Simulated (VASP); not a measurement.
# Mg2Ge (Fm-3m) in VASP: notebook, part 2 of 2

VASP 6.6.1.

### 3 Elastic constants, PBEsol

This run uses another cell than the first one, of 20.10 Å³/atom.

Contents of INCAR:

```
PREC     = Accurate       # precision mode
ENCUT    = 600            # plane-wave cutoff, eV
EDIFF    = 1E-8           # SCF threshold, eV
ISMEAR   = -1             # smearing method
SIGMA    = 0.05           # smearing width, eV
LREAL    = False          # projectors in reciprocal space
LASPH    = True           # aspherical terms in the spheres
NELM     = 120            # most SCF steps
ALGO     = Normal         # electronic algorithm
ISIF     = 3              # what is computed and relaxed
LWAVE    = False          # write WAVECAR
LCHARG   = False          # write CHGCAR
GGA      = PS             # functional
NBANDS   = 16             # bands
IBRION   = 6              # ionic algorithm
NFREE    = 2            
POTIM    = 0.015          # step
NSW      = 1              # ionic steps
GGA_COMPAT= False
```

Contents of KPOINTS:

```
regular mesh
0
Gamma
  12 12 12
```

Contents of POSCAR:

```
Mg2Ge
1.0
    0.0000000000      3.1125365375      3.1125365375
    3.1125365375      0.0000000000      3.1125365375
    3.1125365375      3.1125365375      0.0000000000
Mg Ge
2 1
Direct
    0.2500000000      0.2500000000      0.2500000000
    0.7500000000      0.7500000000      0.7500000000
    0.0000000000      0.0000000000      0.0000000000
```

Potentials or basis: VASP PAW PBE potentials, release 64 (Mg, Ge_d).

Run with:

```sh
$ cat potpaw_PBE.64/Mg/POTCAR potpaw_PBE.64/Ge_d/POTCAR > POTCAR
$ mpirun -np 1 vasp_std > vasp.out
```

OUTCAR:

```text
PREC = Accurate
   ENCUT = 600
   EDIFF = 1E-8
   ISMEAR = -1
   LREAL = False
   LASPH = True
   NELM = 120
   ISIF = 3
   GGA = PS
   IBRION = 6
   NFREE = 2
   POTIM = 0.015
   NSW = 1

 ion  position               nearest neighbor table
   1  0.250  0.250  0.250-   3 2.70   3 2.70   3 2.70   3 2.70   2 3.11   2 3.11   2 3.11   2 3.11
                             2 3.11   2 3.11
   2  0.750  0.750  0.750-   3 2.70   3 2.70   3 2.70   3 2.70   1 3.11   1 3.11   1 3.11   1 3.11
                             1 3.11   1 3.11
   3  0.000  0.000  0.000-   2 2.70   2 2.70   2 2.70   1 2.70   1 2.70   1 2.70   2 2.70   1 2.70

  LATTYP: Found a face centered cubic cell.
 ALAT       =     6.2250730750

  Lattice vectors:

 A1 = (   0.0000000000,   3.1125365375,   3.1125365375)
 A2 = (   3.1125365375,   0.0000000000,   3.1125365375)
[... 890 lines left out ...]
  y    -0.00000    -0.00000    -0.00000     0.00000     0.00000    -2.74194
  z    -0.00000    -0.00000    -0.00000    -2.74194     0.00000     0.00000

 INTERNAL STRAIN TENSOR FOR ION    3 for displacements in x,y,z  (eV/Angst):
          X           Y           Z          XY          YZ          ZX
  --------------------------------------------------------------------------------
  x     0.00000     0.00000     0.00000     0.00000     0.00000     0.00000
  y     0.00000     0.00000     0.00000     0.00000     0.00000     0.00000
  z     0.00000     0.00000     0.00000     0.00000     0.00000     0.00000

 Eigenvectors and eigenvalues of the dynamical matrix
 ----------------------------------------------------

   1 f  =    8.321035 THz    52.282607 2PiTHz  277.559863 cm-1    34.413022 meV
             X         Y         Z           dx          dy          dz
      1.556268  1.556268  1.556268    -0.112238   -0.487240    0.500000
      4.668805  4.668805  4.668805     0.112238    0.487240   -0.500000
      0.000000  0.000000  0.000000     0.000000    0.000000    0.000000
[... 43 lines left out ...]
   9 f/i=    0.010777 THz     0.067714 2PiTHz    0.359482 cm-1     0.044570 meV
             X         Y         Z           dx          dy          dz
      1.556268  1.556268  1.556268    -0.032191   -0.169793   -0.412200
      4.668805  4.668805  4.668805    -0.032191   -0.169793   -0.412200
      0.000000  0.000000  0.000000    -0.055810   -0.294366   -0.714621

--------------------------------------------------------------------------------------------------------

 ELASTIC MODULI CONTR FROM IONIC RELAXATION (kBar)
 Direction    XX          YY          ZZ          XY          YZ          ZX
 --------------------------------------------------------------------------------
 XX          -0.0000      0.0000      0.0000     -0.0000     -0.0000     -0.0000
 YY           0.0000     -0.0000     -0.0000     -0.0000      0.0000     -0.0000
 ZZ           0.0000     -0.0000     -0.0000     -0.0000      0.0000     -0.0000
 XY          -0.0000     -0.0000     -0.0000    -58.0141     -0.0000      0.0000
 YZ          -0.0000      0.0000      0.0000     -0.0000    -58.0141      0.0000
 ZX          -0.0000     -0.0000     -0.0000      0.0000      0.0000    -58.0141
 --------------------------------------------------------------------------------

 TOTAL ELASTIC MODULI (kBar)
 Direction    XX          YY          ZZ          XY          YZ          ZX
 --------------------------------------------------------------------------------
 XX        1304.0114    318.6065    318.6065     -0.0000     -0.0000     -0.0000
 YY         318.6065   1304.0114    318.6065     -0.0000      0.0000      0.0000
 ZZ         318.6065    318.6065   1304.0114     -0.0000      0.0000     -0.0000
 XY          -0.0000     -0.0000     -0.0000    505.2776     -0.0000      0.0000
 YZ          -0.0000      0.0000      0.0000     -0.0000    505.2776      0.0000
 ZX          -0.0000      0.0000     -0.0000      0.0000      0.0000    505.2776
 --------------------------------------------------------------------------------
```

OSZICAR:

```text
N       E                     dE             d eps       ncg     rms          rms(c)
DAV:   1     0.930545247324E+02    0.93055E+02   -0.93981E+03  2432   0.211E+03
DAV:   2     0.298091547657E+01   -0.90074E+02   -0.86128E+02  2472   0.476E+02
DAV:   3    -0.937487529894E+01   -0.12356E+02   -0.12278E+02  2976   0.948E+01
[... 197 lines left out ...]
DAV:   3    -0.919900934453E+01    0.16769E-03   -0.86179E-04  7056   0.270E-01    0.147E-02
DAV:   4    -0.919901084284E+01   -0.14983E-05   -0.59450E-05  5632   0.552E-02    0.815E-03
DAV:   5    -0.919900890886E+01    0.19340E-05   -0.44328E-06  6968   0.176E-02    0.132E-03
DAV:   6    -0.919900894801E+01   -0.39145E-07   -0.62093E-07  6024   0.540E-03    0.826E-04
DAV:   7    -0.919900896405E+01   -0.16040E-07   -0.10276E-08  4896   0.991E-04    0.178E-04
DAV:   8    -0.919900896683E+01   -0.27817E-08   -0.48708E-09  3352   0.497E-04
  17 F= -.91990090E+01 E0= -.91985503E+01  d E =-.917431E-03
```

It took 83 min on 1 thread of Oxide Virtual Turin-like, shared host; peak memory 0.92 GiB.

What came out:

| Item | Value |
| --- | --- |
| Elastic constants C11, C12, C44 | 134, 36, 51 GPa |
| Voigt bulk modulus | 69 GPa |
| Highest phonon frequency at Γ | 278 cm⁻¹ |

Phonon frequencies in cm⁻¹ (negative: imaginary):
| q point | frequencies |
| --- | --- |
| (0.000, 0.000, 0.000) | 0 0 0 242 242 242 278 278 278 |

Elastic tensor in Voigt notation (GPa, in the Cartesian axes of the cell as first typed):
```
134  36  36   0   0   0
 36 134  36   0   0   0
 36  36 134   0   0   0
  0   0   0  51   0   0
  0   0   0   0  51   0
  0   0   0   0   0  51
```

Clamped-ion elastic tensor (GPa):
```
134  36  36   0   0   0
 36 134  36   0   0   0
 36  36 134   0   0   0
  0   0   0  56   0   0
  0   0   0   0  56   0
  0   0   0   0   0  56
```

Note on the elastic constants: the cell is under a pressure of 3.9 GPa, the mean of the first three numbers on the first "in kB" line of OUTCAR. By convention, VASP's IBRION = 6 tables give the curvature of the energy in logarithmic strain, while the moduli and stability follow from the slopes of stress against strain. In a stressed cell the two differ by the pressure in the nine constants of the upper-left block (C11, C12, …, C33). So 3.9 GPa was added to those nine, and the others, such as C44, are unchanged. That makes C11 134 GPa in place of 130, and the Voigt bulk modulus 69 GPa in place of 65. The table in the OUTCAR excerpt is as VASP printed it.

Caveat: the cell is under stress, which shifts elastic constants; the PAW data sets were made with another functional, which shifts forces and pressure a little.

### 4 Elastic constants, PBEsol

This run uses another cell than the first one, of 21.48 Å³/atom.

Contents of INCAR:

```
SYSTEM = Mg2Ge
PREC = Accurate
ENCUT = 600
EDIFF = 1E-8
ISMEAR = -1
SIGMA = 0.05
LREAL = .FALSE.
LASPH = .TRUE.
NELM = 120
ALGO = Normal
ISIF = 3
LWAVE = .FALSE.
LCHARG = .FALSE.
GGA = PS
IBRION = 6
NFREE = 2
POTIM = 0.015
NSW = 1
GGA_COMPAT = .FALSE.
```

Contents of KPOINTS:

```
Automatic mesh
0
G
  12 12 12
  0 0 0
```

Contents of POSCAR:

```
Mg2Ge
1.0
    0.0000000000      3.1821929720      3.1821929720
    3.1821929720      0.0000000000      3.1821929720
    3.1821929720      3.1821929720      0.0000000000
Mg Ge
2 1
Direct
    0.2500000000      0.2500000000      0.2500000000
    0.7500000000      0.7500000000      0.7500000000
    0.0000000000      0.0000000000      0.0000000000
```

Potentials or basis: VASP PAW PBE potentials, release 64 (Mg, Ge_d).

Run with:

```sh
$ cat potpaw_PBE.64/Mg/POTCAR potpaw_PBE.64/Ge_d/POTCAR > POTCAR
$ mpirun -np 1 vasp_std > vasp.out
```

OUTCAR:

```text
SYSTEM = Mg2Ge
   PREC = Accurate
   ENCUT = 600
   EDIFF = 1E-8
   ISMEAR = -1
   LREAL = .FALSE.
   LASPH = .TRUE.
   NELM = 120
   ISIF = 3
   GGA = PS
   IBRION = 6
   NFREE = 2
   POTIM = 0.015
   NSW = 1

 ion  position               nearest neighbor table
   1  0.250  0.250  0.250-   3 2.76   3 2.76   3 2.76   3 2.76   2 3.18   2 3.18   2 3.18   2 3.18
                             2 3.18   2 3.18
   2  0.750  0.750  0.750-   3 2.76   3 2.76   3 2.76   3 2.76   1 3.18   1 3.18   1 3.18   1 3.18
                             1 3.18   1 3.18
   3  0.000  0.000  0.000-   1 2.76   2 2.76   2 2.76   2 2.76   2 2.76   1 2.76   1 2.76   1 2.76

  LATTYP: Found a face centered cubic cell.
 ALAT       =     6.3643859440

  Lattice vectors:

 A1 = (   0.0000000000,   3.1821929720,   3.1821929720)
 A2 = (   3.1821929720,   0.0000000000,   3.1821929720)
 A3 = (   3.1821929720,   3.1821929720,   0.0000000000)

Analysis of symmetry for initial positions (statically):
[... 818 lines left out ...]
 INTERNAL STRAIN TENSOR FOR ION    3 for displacements in x,y,z  (eV/Angst):
          X           Y           Z          XY          YZ          ZX
  --------------------------------------------------------------------------------
  x     0.00000     0.00000     0.00000     0.00000     0.00000     0.00000
  y     0.00000     0.00000     0.00000     0.00000     0.00000     0.00000
  z     0.00000     0.00000     0.00000     0.00000     0.00000     0.00000

 Eigenvectors and eigenvalues of the dynamical matrix
 ----------------------------------------------------

   1 f  =    7.629717 THz    47.938927 2PiTHz  254.499971 cm-1    31.553961 meV
             X         Y         Z           dx          dy          dz
      1.591096  1.591096  1.591096    -0.000000   -0.707107    0.000000
      4.773289  4.773289  4.773289    -0.000000    0.707107   -0.000000
      0.000000  0.000000  0.000000     0.000000    0.000000    0.000000
[... 43 lines left out ...]
   9 f/i=    0.009830 THz     0.061763 2PiTHz    0.327889 cm-1     0.040653 meV
             X         Y         Z           dx          dy          dz
      1.591096  1.591096  1.591096     0.111554    0.296950    0.317211
      4.773289  4.773289  4.773289     0.111554    0.296950    0.317211
      0.000000  0.000000  0.000000     0.192216    0.511671    0.546582

--------------------------------------------------------------------------------------------------------

 ELASTIC MODULI CONTR FROM IONIC RELAXATION (kBar)
 Direction    XX          YY          ZZ          XY          YZ          ZX
 --------------------------------------------------------------------------------
 XX          -0.0000      0.0000      0.0000     -0.0000      0.0000     -0.0000
 YY           0.0000     -0.0000     -0.0000     -0.0000     -0.0000      0.0000
 ZZ           0.0000     -0.0000     -0.0000      0.0000     -0.0000     -0.0000
 XY          -0.0000     -0.0000      0.0000    -23.3403     -0.0000     -0.0000
 YZ           0.0000     -0.0000     -0.0000     -0.0000    -23.3403     -0.0000
 ZX          -0.0000      0.0000     -0.0000     -0.0000     -0.0000    -23.3403
 --------------------------------------------------------------------------------

 TOTAL ELASTIC MODULI (kBar)
 Direction    XX          YY          ZZ          XY          YZ          ZX
 --------------------------------------------------------------------------------
 XX        1126.7312    227.1705    227.1705     -0.0000      0.0000      0.0000
 YY         227.1705   1126.7312    227.1705     -0.0000     -0.0000      0.0000
 ZZ         227.1705    227.1705   1126.7312      0.0000     -0.0000     -0.0000
 XY          -0.0000     -0.0000      0.0000    433.0854     -0.0000     -0.0000
 YZ           0.0000     -0.0000     -0.0000     -0.0000    433.0854     -0.0000
 ZX           0.0000      0.0000     -0.0000     -0.0000     -0.0000    433.0854
 --------------------------------------------------------------------------------
```

Wall time 69 min (1 thread of Oxide Virtual Turin-like, shared host); peak memory 0.88 GiB.

Results:

```
Elastic constants C11, C12, C44 : 113, 23, 43 GPa
Voigt bulk modulus              : 53 GPa
Highest phonon frequency at Γ   : 254 cm⁻¹
```

Phonon frequencies in cm⁻¹ (negative: imaginary):
```tsv
q point	frequencies
(0.000, 0.000, 0.000)	0 0 0 216 216 216 254 254 254
```

Elastic tensor in Voigt notation (GPa, in the Cartesian axes of the cell as first typed):
```
113  23  23   0   0   0
 23 113  23   0   0   0
 23  23 113   0   0   0
  0   0   0  43   0   0
  0   0   0   0  43   0
  0   0   0   0   0  43
```

Clamped-ion elastic tensor (GPa):
```
113  23  23   0   0   0
 23 113  23   0   0   0
 23  23 113   0   0   0
  0   0   0  46   0   0
  0   0   0   0  46   0
  0   0   0   0   0  46
```

Caveat: the PAW data sets were made with another functional, which shifts forces and pressure a little.
